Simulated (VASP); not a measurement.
# CoPtO2 (R-3m) in VASP: notebook

Aim: see how the results for CoPtO2 move with the level of theory and the settings. Levels: PBEsol, PBE. Tasks: single point.

All numbers are computed with VASP 6.6.1; they aren't measurements. Logs are shortened: lines on timing, memory, paths and dates and some standing lists are left out, and cuts for length are marked.

## Step 1: The cell of the first run

The structure is trigonal, space group R-3m (No. 166). The conventional cell has a = 2.825 Å, b = 2.825 Å, c = 17.818 Å, α = 90.00°, β = 90.00°, γ = 120.00°. Within 2.6 Å of Pt (site symmetry -3m) lie 2 O at 2.00 Å. Co (site symmetry -3m) has 6 O at 1.90 Å within 2.5 Å. O (site symmetry 3m) has 3 Co at 1.90 Å and 1 Pt at 2.00 Å within 2.5 Å.

## Step 2: Single point, PBEsol

Contents of INCAR:

```
SYSTEM = CoPtO2
  PREC = Accurate
  ENCUT = 520
  EDIFF = 1E-6
  ISMEAR = -1
  SIGMA = 0.05
  LREAL = .False.
  LASPH = .True.
  NELM = 80
  ALGO = Normal
  ISIF = 2
  LWAVE = .False.
  LCHARG = .True.
  GGA = PS
  LELF = .True.
  LVHAR = .True.
  NBANDS = 24
```

Contents of KPOINTS:

```
Automatic mesh
0
Gamma
  11 11 11
  0 0 0
```

Contents of POSCAR:

```
CoPtO2
1.0
    1.4122699173      0.8153744169      5.9393891094
   -1.4122699173      0.8153744169      5.9393891094
    0.0000000000     -1.6307488338      5.9393891094
Pt Co O
1 1 2
Direct
    0.0000000000      0.0000000000      0.0000000000
    0.5000000000      0.5000000000      0.5000000000
    0.1122440300      0.1122440300      0.1122440300
    0.8877559700      0.8877559700      0.8877559700
```

Potentials or basis: VASP PAW PBE potentials, release 64 (Pt, Co, O).

Command:

```console
$ cat potpaw_PBE.64/Pt/POTCAR potpaw_PBE.64/Co/POTCAR potpaw_PBE.64/O/POTCAR > POTCAR
$ mpirun -np 1 vasp_std > vasp.out
```

OUTCAR:

```text
SYSTEM = CoPtO2
   PREC = Accurate
   ENCUT = 520
   EDIFF = 1E-6
   ISMEAR = -1
   LREAL = .False.
   LASPH = .True.
   NELM = 80
   ISIF = 2
   GGA = PS

 ion  position               nearest neighbor table
   1  0.000  0.000  0.000-   3 2.00   4 2.00
   2  0.500  0.500  0.500-   3 1.90   4 1.90   3 1.90   3 1.90   4 1.90   4 1.90
   3  0.112  0.112  0.112-   2 1.90   2 1.90   2 1.90   1 2.00
   4  0.888  0.888  0.888-   2 1.90   2 1.90   2 1.90   1 2.00

  LATTYP: Found a trigonal (rhomboedric) cell.
 ALAT       =     6.1591951383
 COS(alpha) =     0.8948480128

  Lattice vectors:

 A1 = (   1.4122699173,   0.8153744169,   5.9393891094)
 A2 = (  -1.4122699173,   0.8153744169,   5.9393891094)
 A3 = (   0.0000000000,  -1.6307488338,   5.9393891094)

Analysis of symmetry for initial positions (statically):
=====================================================================
 Subroutine PRICEL returns:
 Original cell was already a primitive cell.

 Routine SETGRP: Setting up the symmetry group for a
 trigonal (rhombohedral) supercell.

 Subroutine GETGRP returns: Found 12 space group operations
 (whereof 12 operations were pure point group operations)
 out of a pool of 12 trial point group operations.

The static configuration has the point symmetry D_3d.

Analysis of symmetry for dynamics (positions and initial velocities):
=====================================================================
 Subroutine PRICEL returns:
 Original cell was already a primitive cell.

 Routine SETGRP: Setting up the symmetry group for a
 trigonal (rhombohedral) supercell.

 Subroutine GETGRP returns: Found 12 space group operations
 (whereof 12 operations were pure point group operations)
 out of a pool of 12 trial point group operations.

The dynamic configuration has the point symmetry D_3d.

 Subroutine INISYM returns: Found 12 space group operations
 (whereof 12 operations are pure point group operations),
 and found     1 'primitive' translations

----------------------------------------------------------------------------------------

                                     Primitive cell

  volume of cell :      41.0363

  direct lattice vectors                    reciprocal lattice vectors
     1.412269917  0.815374417  5.939389109     0.354039971  0.204405072  0.056122495
    -1.412269917  0.815374417  5.939389109    -0.354039971  0.204405072  0.056122495
[... 82 lines left out ...]
   ICHARG =      2    charge: 1-file 2-atom 10-const
   ISPIN  =      1    spin polarized calculation?
   LNONCOLLINEAR =      F non collinear calculations
   LSORBIT =      F    spin-orbit coupling
   LASPH  =      T    aspherical Exc in radial PAW
   ENCUT  =  520.0 eV  38.22 Ry    6.18 a.u.  11.45 11.45 11.45*2*pi/ulx,y,z
   NELM   =     80;   NELMIN=  2; NELMDL= -5     # of ELM steps
   EDIFF  = 0.1E-05   stopping-criterion for ELM
   LREAL  =      F    real-space projection
   EDIFFG = 0.1E-04   stopping-criterion for IOM
   NSW    =      0    number of steps for IOM
   IBRION =     -1    ionic relax: 0-MD 1-quasi-New 2-CG
   NFREE  =      0    steps in history (QN), initial steepest desc. (CG)
   ISIF   =      2    stress and relaxation
   ISYM   =      2    0-nonsym 1-usesym 2-fastsym
   POTIM  = 0.5000    time-step for ionic-motion
   TEBEG  =    0.0;   TEEND  =   0.0 temperature during run
   PSTRESS=    0.0 pullay stress
   NELECT =      31.0000    total number of electrons
   NUPDOWN=      -1.0000    fix difference up-down
   EMIN   =  10.00;   EMAX   =-10.00  energy-range for DOS
   EFERMI =   0.00;   METHOD = LEGACY
   ISMEAR =    -1;   SIGMA  =   0.05  broadening in eV -4-tet -1-fermi 0-gaus
   EFERMI_NEDOS =   21; number of points for ismear=-14 and -15
   IALGO  =     38    algorithm
   IMIX   =      4    mixing-type and parameters
     AMIX     =   0.40;   BMIX     =  1.00
     AMIX_MAG =   1.60;   BMIX_MAG =  1.00
  volume/ion in A,a.u.               =      10.26        69.23
  Fermi-wavevector in a.u.,A,eV,Ry     =   1.490983  2.817550 30.246177  2.223031
  Thomas-Fermi vector in A             =   2.603696
   LORBIT       =      0    0 simple, 1 ext, 2 COOP (PROOUT), +10 PAW based schemes
   GGA     = PS    functional components
   LHFCALC =     F    Hartree Fock is set to
   AEXX    =    0.0000 exact exchange contribution
   IVDW    =     0    specifies the selected vdW correction
   LEPSILON=     F    determine dielectric tensor
   LRPA    =     F    only Hartree local field effects (RPA)
 non-spin polarized calculation
  energy-cutoff  :      520.00
  volume of cell :       41.04
 maximum number of plane-waves:      1120
 NGX is ok and might be reduce to    48
   NGX = 23   NGY = 23   NGZ = 23

 number of electron      30.9999999 magnetization

 Free energy of the ion-electron system (eV)
  ---------------------------------------------------
  ext. energy  EPLUGINS =         0.00000000
  ---------------------------------------------------
  free energy    TOTEN  =       -28.75749657 eV

  energy without entropy =      -28.75229439  energy(sigma->0) =      -28.75489548

 E-fermi :   8.6131     XC(G=0): -12.9318

 val. band max:        8.5523430333   @ k =  -0.3636  -0.3636   0.0909
 cond. band min:       8.6709302900   @ k =   0.4545   0.4545   0.0000
 fundamental gap:      0.1185872567
 Fermi energy:         8.6130677489

 k-point     1 :       0.0000    0.0000    0.0000
  band No.  band energies     occupation
      1     -12.9928      2.00000
      2     -11.0526      2.00000
      3      -1.1709      2.00000
      4       1.4794      2.00000
      5       2.0110      2.00000
      6       2.0110      2.00000
[... 637 lines left out ...]
     23      21.5151      0.00000
     24      21.6426      0.00000

 [... further k-points ...]
[... 5 lines left out ...]
  --------------------------------------------------------------------------------------
  -------------------------------------------------------------------------------------
  Total       -1.0200578     -1.0200578     -1.4723097      0.0000000     -0.0000000      0.0000000
  in kB      -39.8260803    -39.8260803    -57.4833334      0.0000000     -0.0000000      0.0000000
  external PRESSURE =     -45.7118314 kB  Pullay stress =       0.0000000 kB

 VOLUME and BASIS-vectors are now :
 -----------------------------------------------------------------------------
  energy-cutoff  :      520.00
  volume of cell :       41.04
      direct lattice vectors                 reciprocal lattice vectors
     1.412269917  0.815374417  5.939389109     0.354039971  0.204405072  0.056122495
    -1.412269917  0.815374417  5.939389109    -0.354039971  0.204405072  0.056122495
     0.000000000 -1.630748834  5.939389109     0.000000000 -0.408810145  0.056122495

 POSITION                                       TOTAL-FORCE (eV/Angst)
 -----------------------------------------------------------------------------------
      0.00000      0.00000      0.00000        -0.000000     -0.000000      0.000000
      0.00000      0.00000      8.90908         0.000000     -0.000000      0.000000
      0.00000      0.00000      1.99998        -0.000000     -0.000000     -0.005557
      0.00000      0.00000     15.81818        -0.000000      0.000000      0.005557
 -----------------------------------------------------------------------------------
    total drift:                               -0.000000      0.000000     -0.000000

  FREE ENERGIE OF THE ION-ELECTRON SYSTEM (eV)
  ---------------------------------------------------
  free  energy   TOTEN  =       -28.7574965738 eV

  energy  without entropy=      -28.7522943946  energy(sigma->0) =      -28.75489548
```

OSZICAR:

```text
N       E                     dE             d eps       ncg     rms          rms(c)
DAV:   1     0.233564544565E+03    0.23356E+03   -0.15017E+04  7112   0.142E+03
DAV:   2    -0.161842835539E+02   -0.24975E+03   -0.22435E+03  7720   0.341E+02
DAV:   3    -0.334208895725E+02   -0.17237E+02   -0.16787E+02  8504   0.100E+02
DAV:   4    -0.336737101402E+02   -0.25282E+00   -0.25261E+00  8120   0.124E+01
DAV:   5    -0.336796048468E+02   -0.58947E-02   -0.58945E-02  8768   0.191E+00    0.273E+01
DAV:   6    -0.355456365626E+02   -0.18660E+01   -0.26196E+01  8128   0.941E+01    0.361E+01
DAV:   7    -0.298106864871E+02    0.57350E+01   -0.24176E+01  8976   0.120E+02    0.177E+01
DAV:   8    -0.287703414108E+02    0.10403E+01   -0.50578E+00  9712   0.213E+01    0.541E+00
DAV:   9    -0.287619555424E+02    0.83859E-02   -0.33269E-01  7656   0.471E+00    0.175E+00
DAV:  10    -0.287593820964E+02    0.25734E-02   -0.10403E-02 10864   0.111E+00    0.713E-01
DAV:  11    -0.287582302713E+02    0.11518E-02   -0.33271E-03 10368   0.654E-01    0.387E-01
DAV:  12    -0.287575989334E+02    0.63134E-03   -0.58435E-04 10128   0.437E-01    0.167E-01
DAV:  13    -0.287574986061E+02    0.10033E-03   -0.28771E-04 10296   0.228E-01    0.310E-02
DAV:  14    -0.287575044220E+02   -0.58160E-05   -0.49421E-05  9976   0.860E-02    0.396E-02
DAV:  15    -0.287574970452E+02    0.73769E-05   -0.62519E-06  8616   0.413E-02    0.989E-03
DAV:  16    -0.287574965738E+02    0.47140E-06   -0.21095E-06  7504   0.182E-02
   1 F= -.28757497E+02 E0= -.28754895E+02  d E =-.520218E-02
```

Wall time 11 min (1 thread of Intel Xeon Platinum 8259CL at 2.50GHz (Skylake/Cascade Lake), shared host); peak memory 0.42 GiB.

What came out:

```
Free energy   : -28.7575 eV
Pressure      : -4.6 GPa
Largest force : 0.006 eV/Å
```

Forces on the atoms (eV/Å):
```
Pt   0.000  0.000  0.000
Co   0.000  0.000  0.000
O    0.000  0.000 -0.006
O    0.000  0.000  0.006
```

Levels at points of the mesh, in eV from the Fermi level:
```csv
k point,band 13,band 14,band 15,band 16,band 17,band 18,band 19,band 20
"(0.00, 0.00, 0.00)",-1.93,-1.65,-1.65,-1.51,1.81,1.81,2.69,5.37
```

Caveat: the PAW data sets were made with another functional, which shifts forces and pressure a little; spin-orbit coupling is left out, which moves the levels of the heavy elements; an odd number of electrons without spin polarisation forces a metal; a magnetic or distorted state may lie lower; the run has no spin polarisation; semilocal functionals often make such compounds metallic where correlation or magnetic order opens a gap, which also shifts bond lengths. With open d or f shells a metallic result of PBEsol can be an artefact of self-interaction; +U or a hybrid may open a gap.

## Step 3: Single point, PBE, collinear spin, ferromagnetic start

This run uses another cell than the first one, of 9.85 Å³/atom, 0.960 times its volume.

Contents of INCAR:

```
  PREC = Accurate
  ENCUT = 520
  EDIFF = 1E-6
  ISMEAR = -1
  SIGMA = 0.05
  LREAL = False
  LASPH = True
  NELM = 150
  ALGO = Normal
  ISIF = 2
  LWAVE = False
  LCHARG = False
  ISPIN = 2
  MAGMOM = 0 2 0 0
  LORBIT = 11
  LMAXMIX = 4
  GGA = PE
  NBANDS = 28
```

Contents of KPOINTS:

```
Automatic mesh
0
Gamma
  11 11 11
```

Contents of POSCAR:

```
CoPtO2
1.0
    1.3931828489      0.8043544928      5.8591172543
   -1.3931828489      0.8043544928      5.8591172543
    0.0000000000     -1.6087089856      5.8591172543
Pt Co O
1 1 2
Direct
    0.0000000000      0.0000000000      0.0000000000
    0.5000000000      0.5000000000      0.5000000000
    0.1122440300      0.1122440300      0.1122440300
    0.8877559700      0.8877559700      0.8877559700
```

Potentials or basis: VASP PAW PBE potentials, release 64 (Pt, Co, O).

Command:

```console
$ cat potpaw_PBE.64/Pt/POTCAR potpaw_PBE.64/Co/POTCAR potpaw_PBE.64/O/POTCAR > POTCAR
$ mpirun -np 1 vasp_std > vasp.out
```

OUTCAR:

```text
PREC = Accurate
   ENCUT = 520
   EDIFF = 1E-6
   ISMEAR = -1
   LREAL = False
   LASPH = True
   NELM = 150
   ISIF = 2
   ISPIN = 2
   LORBIT = 11
   GGA = PE

 ion  position               nearest neighbor table
   1  0.000  0.000  0.000-   3 1.97   4 1.97
   2  0.500  0.500  0.500-   3 1.87   4 1.87   3 1.87   3 1.87   4 1.87   4 1.87
   3  0.112  0.112  0.112-   2 1.87   2 1.87   2 1.87   1 1.97
   4  0.888  0.888  0.888-   2 1.87   2 1.87   2 1.87   1 1.97

  LATTYP: Found a trigonal (rhomboedric) cell.
 ALAT       =     6.0759525673
 COS(alpha) =     0.8948480128

  Lattice vectors:

 A1 = (   1.3931828489,   0.8043544928,   5.8591172543)
 A2 = (  -1.3931828489,   0.8043544928,   5.8591172543)
 A3 = (   0.0000000000,  -1.6087089856,   5.8591172543)

Analysis of symmetry for initial positions (statically):
=====================================================================
[... 1650 lines left out ...]

  FORCE on cell =-STRESS in cart. coord.  units (eV):
  Direction    XX          YY          ZZ          XY          YZ          ZX
  --------------------------------------------------------------------------------------
  -------------------------------------------------------------------------------------
  Total        4.2356062      4.2356062      4.9918444     -0.0000000     -0.0000000      0.0000000
  in kB      172.2610552    172.2610552    203.0170779     -0.0000000     -0.0000000      0.0000000
  external PRESSURE =     182.5130627 kB  Pullay stress =       0.0000000 kB

 VOLUME and BASIS-vectors are now :
 -----------------------------------------------------------------------------
  energy-cutoff  :      520.00
  volume of cell :       39.39
      direct lattice vectors                 reciprocal lattice vectors
     1.393182849  0.804354493  5.859117254     0.358890436  0.207205490  0.056891391
    -1.393182849  0.804354493  5.859117254    -0.358890436  0.207205490  0.056891391
     0.000000000 -1.608708986  5.859117254     0.000000000 -0.414410980  0.056891391

 POSITION                                       TOTAL-FORCE (eV/Angst)
 -----------------------------------------------------------------------------------
      0.00000      0.00000      0.00000        -0.000000      0.000000     -0.000000
      0.00000      0.00000      8.78868         0.000000      0.000000     -0.000000
      0.00000      0.00000      1.97295        -0.000000     -0.000000     -0.185483
      0.00000      0.00000     15.60440        -0.000000      0.000000      0.185483
 -----------------------------------------------------------------------------------
    total drift:                               -0.000000      0.000000     -0.000000

  FREE ENERGIE OF THE ION-ELECTRON SYSTEM (eV)
  ---------------------------------------------------
  free  energy   TOTEN  =       -26.3313347710 eV

  energy  without entropy=      -26.3280314460  energy(sigma->0) =      -26.32968311

 total charge

# of ion       s       p       d       tot
------------------------------------------
    1        0.674   0.624   8.047   9.345
    2        0.455   0.725   7.415   8.595
    3        1.557   3.488   0.000   5.045
    4        1.557   3.488   0.000   5.045
--------------------------------------------------
tot          4.244   8.323  15.462  28.029

 magnetization (x)

# of ion       s       p       d       tot
------------------------------------------
    1        0.000   0.000   0.000   0.000
    2       -0.000  -0.000  -0.000  -0.000
    3        0.000   0.000   0.000   0.000
    4        0.000   0.000   0.000   0.000
--------------------------------------------------
tot          0.000   0.000  -0.000  -0.000
```

It took 9.2 min on 1 thread of Intel Xeon 6975P-C (Granite Rapids), shared host; peak memory 0.59 GiB.

Results:

| Item | Value |
| --- | --- |
| Free energy | -26.3313 eV |
| Pressure | 18.3 GPa |
| Largest force | 0.185 eV/Å |
| Net moment | 0.00 μB per cell |
| Valence electrons inside the program's atomic spheres | Pt 9.35; Co 8.60; O 5.04 |

Forces in eV/Å, atoms in the order of the input:
```
Pt   0.000  0.000  0.000
Co   0.000  0.000  0.000
O    0.000  0.000 -0.185
O    0.000  0.000  0.185
```

Stress tensor (GPa, compression positive):
```
17.23  0.00  0.00
 0.00 17.23  0.00
 0.00  0.00 20.30
```

Caveat: the starting moments collapsed, and a magnetic state may lie lower; spin-orbit coupling is left out, which moves the levels of the heavy elements; semilocal functionals often make such compounds metallic where correlation or magnetic order opens a gap, which also shifts bond lengths.
